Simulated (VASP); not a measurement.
# K2NiHgF6 (Fm-3m) in VASP: single point with PBE

Aim: the single point of K2NiHgF6 with PBE.

Program: VASP 6.6.1. These are calculated values, not measurements. Logs are shortened: lines on timing, memory, paths and dates and some standing lists are left out, and cuts for length are marked.

## Step 1: The cell of the first run

Symmetry: Fm-3m, No. 225, cubic system. Conventional cell: a = 8.650 Å, b = 8.650 Å, c = 8.650 Å, α = 90.00°, β = 90.00°, γ = 90.00°. K (site symmetry -43m) has 12 F at 3.06 Å and 4 Ni at 3.75 Å and 4 Hg at 3.75 Å within 4.0 Å. Within 2.7 Å of Ni (site symmetry m-3m) lie 6 F at 2.01 Å. Hg (site symmetry m-3m) has 6 F at 2.31 Å within 3.1 Å. F (site symmetry 4mm) has 1 Ni at 2.01 Å and 1 Hg at 2.31 Å within 2.7 Å.

## Step 2: Single point, PBE, collinear spin, ferromagnetic start

File INCAR:

```
SYSTEM = K2NiHgF6
  PREC = Accurate
  ENCUT = 600
  EDIFF = 1E-6
  ISMEAR = 0
  SIGMA = 0.1
  LREAL = .False.
  LASPH = .True.
  NELM = 200
  ALGO = Normal
  ISIF = 2
  LWAVE = .False.
  LCHARG = .True.
  ISPIN = 2
  MAGMOM = 0 0 2 0 0 0 0 0 0 0
  LORBIT = 11
  LMAXMIX = 4
  GGA = PE
  LELF = .True.
  LVHAR = .True.
  NBANDS = 56
  GGA_COMPAT = .False.
```

File KPOINTS:

```
Automatic mesh
0
Gamma
  4 4 4
  0 0 0
```

File POSCAR:

```
K2NiHgF6
1.0
    0.0000000000      4.3251953010      4.3251953010
    4.3251953010      0.0000000000      4.3251953010
    4.3251953010      4.3251953010      0.0000000000
K Ni Hg F
2 1 1 6
Direct
    0.2500000000      0.2500000000      0.2500000000
    0.7500000000      0.7500000000      0.7500000000
    0.0000000000      0.0000000000      0.0000000000
    0.5000000000      0.5000000000      0.5000000000
    0.2328230000      0.2328230000      0.7671770000
    0.2328230000      0.7671770000      0.7671770000
    0.7671770000      0.7671770000      0.2328230000
    0.2328230000      0.7671770000      0.2328230000
    0.7671770000      0.2328230000      0.7671770000
    0.7671770000      0.2328230000      0.2328230000
```

Potentials or basis: VASP PAW PBE potentials, release 64 (K_sv, Ni, Hg, F).

Command:

```
$ cat potpaw_PBE.64/K_sv/POTCAR potpaw_PBE.64/Ni/POTCAR potpaw_PBE.64/Hg/POTCAR potpaw_PBE.64/F/POTCAR > POTCAR
$ mpirun -np 1 vasp_std > vasp.out
```

OUTCAR:

```text
SYSTEM = K2NiHgF6
   PREC = Accurate
   ENCUT = 600
   EDIFF = 1E-6
   ISMEAR = 0
   LREAL = .False.
   LASPH = .True.
   NELM = 200
   ISIF = 2
   ISPIN = 2
   LORBIT = 11
   GGA = PE

 ion  position               nearest neighbor table
   1  0.250  0.250  0.250-   4 3.75   4 3.75   4 3.75   4 3.75
   2  0.750  0.750  0.750-   4 3.75   4 3.75   4 3.75   4 3.75
   3  0.000  0.000  0.000-   5 2.01   6 2.01   7 2.01   8 2.01   9 2.01  10 2.01
   4  0.500  0.500  0.500-   5 2.31   6 2.31   7 2.31   8 2.31   9 2.31  10 2.31   1 3.75   1 3.75
                             1 3.75   2 3.75   2 3.75   2 3.75   2 3.75   1 3.75
   5  0.233  0.233  0.767-   3 2.01   4 2.31
   6  0.233  0.767  0.767-   3 2.01   4 2.31
   7  0.767  0.767  0.233-   3 2.01   4 2.31
   8  0.233  0.767  0.233-   3 2.01   4 2.31
   9  0.767  0.233  0.767-   3 2.01   4 2.31
  10  0.767  0.233  0.233-   3 2.01   4 2.31

  LATTYP: Found a face centered cubic cell.
 ALAT       =     8.6503906020

  Lattice vectors:

 A1 = (   0.0000000000,   4.3251953010,   4.3251953010)
 A2 = (   4.3251953010,   0.0000000000,   4.3251953010)
 A3 = (   4.3251953010,   4.3251953010,   0.0000000000)

Analysis of symmetry for initial positions (statically):
=====================================================================
 Subroutine PRICEL returns:
 Original cell was already a primitive cell.

 Routine SETGRP: Setting up the symmetry group for a
 face centered cubic supercell.

 Subroutine GETGRP returns: Found 48 space group operations
 (whereof 48 operations were pure point group operations)
 out of a pool of 48 trial point group operations.

The static configuration has the point symmetry O_h .

Analysis of symmetry for dynamics (positions and initial velocities):
=====================================================================
 Subroutine PRICEL returns:
 Original cell was already a primitive cell.

 Routine SETGRP: Setting up the symmetry group for a
 face centered cubic supercell.

 Subroutine GETGRP returns: Found 48 space group operations
 (whereof 48 operations were pure point group operations)
 out of a pool of 48 trial point group operations.

The dynamic configuration has the point symmetry O_h .

Analysis of structural, dynamic, and magnetic symmetry:
=====================================================================
 Subroutine PRICEL returns:
 Original cell was already a primitive cell.

 Routine SETGRP: Setting up the symmetry group for a
 face centered cubic supercell.

 Subroutine GETGRP returns: Found 48 space group operations
 (whereof 48 operations were pure point group operations)
 out of a pool of 48 trial point group operations.

The overall configuration has the point symmetry O_h .

 Subroutine INISYM returns: Found 48 space group operations
 (whereof 48 operations are pure point group operations),
 and found     1 'primitive' translations

----------------------------------------------------------------------------------------

                                     Primitive cell

  volume of cell :     161.8256

  direct lattice vectors                    reciprocal lattice vectors
     0.000000000  4.325195301  4.325195301    -0.115601716  0.115601716  0.115601716
     4.325195301  0.000000000  4.325195301     0.115601716 -0.115601716  0.115601716
     4.325195301  4.325195301  0.000000000     0.115601716  0.115601716 -0.115601716

  length of vectors
     6.116749855  6.116749855  6.116749855     0.200228046  0.200228046  0.200228046

  position of ions in fractional coordinates (direct lattice)
     0.250000000  0.250000000  0.250000000
     0.750000000  0.750000000  0.750000000
     0.000000000  0.000000000  0.000000000
     0.500000000  0.500000000  0.500000000
     0.232823000  0.232823000  0.767177000
     0.232823000  0.767177000  0.767177000
     0.767177000  0.767177000  0.232823000
     0.232823000  0.767177000  0.232823000
     0.767177000  0.232823000  0.767177000
     0.767177000  0.232823000  0.232823000

  ion indices of the primitive-cell ions
   primitive index   ion index
                 1           1
                 2           2
                 3           3
                 4           4
                 5           5
[... 52 lines left out ...]
   ISTART =      0    job   : 0-new  1-cont  2-samecut
   ICHARG =      2    charge: 1-file 2-atom 10-const
   ISPIN  =      2    spin polarized calculation?
   LNONCOLLINEAR =      F non collinear calculations
   LSORBIT =      F    spin-orbit coupling
   LASPH  =      T    aspherical Exc in radial PAW
   ENCUT  =  600.0 eV  44.10 Ry    6.64 a.u.  12.22 12.22 12.22*2*pi/ulx,y,z
   NELM   =    200;   NELMIN=  2; NELMDL= -5     # of ELM steps
   EDIFF  = 0.1E-05   stopping-criterion for ELM
   LREAL  =      F    real-space projection
   EDIFFG = 0.1E-04   stopping-criterion for IOM
   NSW    =      0    number of steps for IOM
   IBRION =     -1    ionic relax: 0-MD 1-quasi-New 2-CG
   NFREE  =      0    steps in history (QN), initial steepest desc. (CG)
   ISIF   =      2    stress and relaxation
   ISYM   =      2    0-nonsym 1-usesym 2-fastsym
   POTIM  = 0.5000    time-step for ionic-motion
   TEBEG  =    0.0;   TEEND  =   0.0 temperature during run
   PSTRESS=    0.0 pullay stress
   NELECT =      82.0000    total number of electrons
   NUPDOWN=      -1.0000    fix difference up-down
   EMIN   =  10.00;   EMAX   =-10.00  energy-range for DOS
   EFERMI =   0.00;   METHOD = LEGACY
   ISMEAR =     0;   SIGMA  =   0.10  broadening in eV -4-tet -1-fermi 0-gaus
   EFERMI_NEDOS =   21; number of points for ismear=-14 and -15
   IALGO  =     38    algorithm
   IMIX   =      4    mixing-type and parameters
     AMIX     =   0.40;   BMIX     =  1.00
     AMIX_MAG =   1.60;   BMIX_MAG =  1.00
  volume/ion in A,a.u.               =      16.18       109.21
  Fermi-wavevector in a.u.,A,eV,Ry     =   1.305160  2.466395 23.176741  1.703442
  Thomas-Fermi vector in A             =   2.436048
   LORBIT       =     11    0 simple, 1 ext, 2 COOP (PROOUT), +10 PAW based schemes
   GGA     = PE    functional components
   LHFCALC =     F    Hartree Fock is set to
   AEXX    =    0.0000 exact exchange contribution
   IVDW    =     0    specifies the selected vdW correction
   LEPSILON=     F    determine dielectric tensor
   LRPA    =     F    only Hartree local field effects (RPA)
 spin polarized calculation
 Gauss-broadening in eV      SIGMA  =   0.10
  energy-cutoff  :      600.00
  volume of cell :      161.83
 maximum number of plane-waves:      5434
 NGX is ok and might be reduce to    50

 number of electron      81.9999989 magnetization       1.9997849

 Free energy of the ion-electron system (eV)
  ---------------------------------------------------
  ext. energy  EPLUGINS =         0.00000000
  ---------------------------------------------------
  free energy    TOTEN  =       -39.30140333 eV

  energy without entropy =      -39.30140332  energy(sigma->0) =      -39.30140332

 E-fermi :   0.5696     XC(G=0):  -9.1065

 val. band max:        0.1856962749   @ k =   0.5000   0.5000   0.0000
 cond. band min:       0.9256962172   @ k =   0.5000   0.5000   0.0000
 fundamental gap:      0.7399999423
 Fermi energy:         0.5695613965

 spin component 1

 k-point     1 :       0.0000    0.0000    0.0000
  band No.  band energies     occupation
      1     -28.5016      1.00000
      2     -28.4851      1.00000
      3     -22.1531      1.00000
      4     -21.7986      1.00000
      5     -21.7986      1.00000
      6     -21.7986      1.00000
[... 437 lines left out ...]
     52       9.4290      0.00000
     53       9.6622      0.00000
 Fermi energy:         0.5695613965

 spin component 2

 k-point     1 :       0.0000    0.0000    0.0000
  band No.  band energies     occupation
      1     -28.5014      1.00000
      2     -28.4850      1.00000
      3     -22.0701      1.00000
      4     -21.7157      1.00000
      5     -21.7157      1.00000
      6     -21.7157      1.00000
[... 437 lines left out ...]
     52       9.4453      0.00000
     53       9.6661      0.00000
 [bands above 53 left out]

------------------------ aborting loop because EDIFF is reached ----------------------------------------

  FORCE on cell =-STRESS in cart. coord.  units (eV):
  Direction    XX          YY          ZZ          XY          YZ          ZX
  --------------------------------------------------------------------------------------
  -------------------------------------------------------------------------------------
  Total       -0.1107259     -0.1107259     -0.1107259     -0.0000000      0.0000000     -0.0000000
  in kB       -1.0962579     -1.0962579     -1.0962579     -0.0000000      0.0000000     -0.0000000
  external PRESSURE =      -1.0962579 kB  Pullay stress =       0.0000000 kB

 VOLUME and BASIS-vectors are now :
 -----------------------------------------------------------------------------
  energy-cutoff  :      600.00
  volume of cell :      161.83
      direct lattice vectors                 reciprocal lattice vectors
     0.000000000  4.325195301  4.325195301    -0.115601716  0.115601716  0.115601716
     4.325195301  0.000000000  4.325195301     0.115601716 -0.115601716  0.115601716
     4.325195301  4.325195301  0.000000000     0.115601716  0.115601716 -0.115601716

 POSITION                                       TOTAL-FORCE (eV/Angst)
 -----------------------------------------------------------------------------------
      2.16260      2.16260      2.16260        -0.000000      0.000000      0.000000
      6.48779      6.48779      6.48779        -0.000000     -0.000000     -0.000000
      0.00000      0.00000      0.00000        -0.000000     -0.000000      0.000000
      4.32520      4.32520      4.32520        -0.000000      0.000000      0.000000
      4.32520      4.32520      2.01401         0.000000      0.000000      0.013325
      6.63638      4.32520      4.32520        -0.013325      0.000000      0.000000
      4.32520      4.32520      6.63638         0.000000      0.000000     -0.013325
      4.32520      2.01401      4.32520         0.000000      0.013325      0.000000
      4.32520      6.63638      4.32520         0.000000     -0.013325      0.000000
      2.01401      4.32520      4.32520         0.013325      0.000000      0.000000
 -----------------------------------------------------------------------------------
    total drift:                                0.000000     -0.000000      0.000000

  FREE ENERGIE OF THE ION-ELECTRON SYSTEM (eV)
  ---------------------------------------------------
  free  energy   TOTEN  =       -39.3014033274 eV

  energy  without entropy=      -39.3014033187  energy(sigma->0) =      -39.30140332

 total charge

# of ion       s       p       d       tot
------------------------------------------
    1        1.951   5.580   0.013   7.544
    2        1.951   5.580   0.013   7.544
    3        0.287   0.367   8.145   8.799
    4        0.422   0.243   9.579  10.244
    5        1.731   4.329   0.000   6.060
    6        1.731   4.329   0.000   6.060
    7        1.731   4.329   0.000   6.060
    8        1.731   4.329   0.000   6.060
    9        1.731   4.329   0.000   6.060
   10        1.731   4.329   0.000   6.060
--------------------------------------------------
tot         14.996  37.744  17.751  70.491

 magnetization (x)

# of ion       s       p       d       tot
------------------------------------------
    1       -0.000   0.000   0.000   0.000
    2       -0.000   0.000   0.000   0.000
    3        0.004   0.004   1.630   1.638
    4        0.041   0.010   0.016   0.067
    5        0.003   0.038   0.000   0.041
    6        0.003   0.038   0.000   0.041
    7        0.003   0.038   0.000   0.041
    8        0.003   0.038   0.000   0.041
    9        0.003   0.038   0.000   0.041
   10        0.003   0.038   0.000   0.041
--------------------------------------------------
tot          0.065   0.240   1.646   1.951
```

It took 14 min on 1 thread of Intel Xeon 8259CL, shared host; peak memory 0.53 GiB.

What came out:

| Item | Value |
| --- | --- |
| Free energy | -39.3014 eV |
| Pressure | -0.1 GPa |
| Largest force | 0.013 eV/Å |
| Band gap on the k mesh | 0.74 eV |
| Net moment | 2.00 μB per cell |
| Site moments | K +0.00; Ni +1.64; Hg +0.07; F +0.04 μB |
| Valence electrons inside the program's atomic spheres | K 7.54; Ni 8.80; Hg 10.24; F 6.06 |

Forces in eV/Å, atoms in the order of the input:
```
K    0.000  0.000  0.000
K    0.000  0.000  0.000
Ni   0.000  0.000  0.000
Hg   0.000  0.000  0.000
F    0.000  0.000  0.013
F   -0.013  0.000  0.000
F    0.000  0.000 -0.013
F    0.000  0.013  0.000
F    0.000 -0.013  0.000
F    0.013  0.000  0.000
```

Caveat: spin-orbit coupling is left out, which moves the levels of the heavy elements; a cell with one magnetic atom can't hold antiferromagnetic order, which such compounds often take.
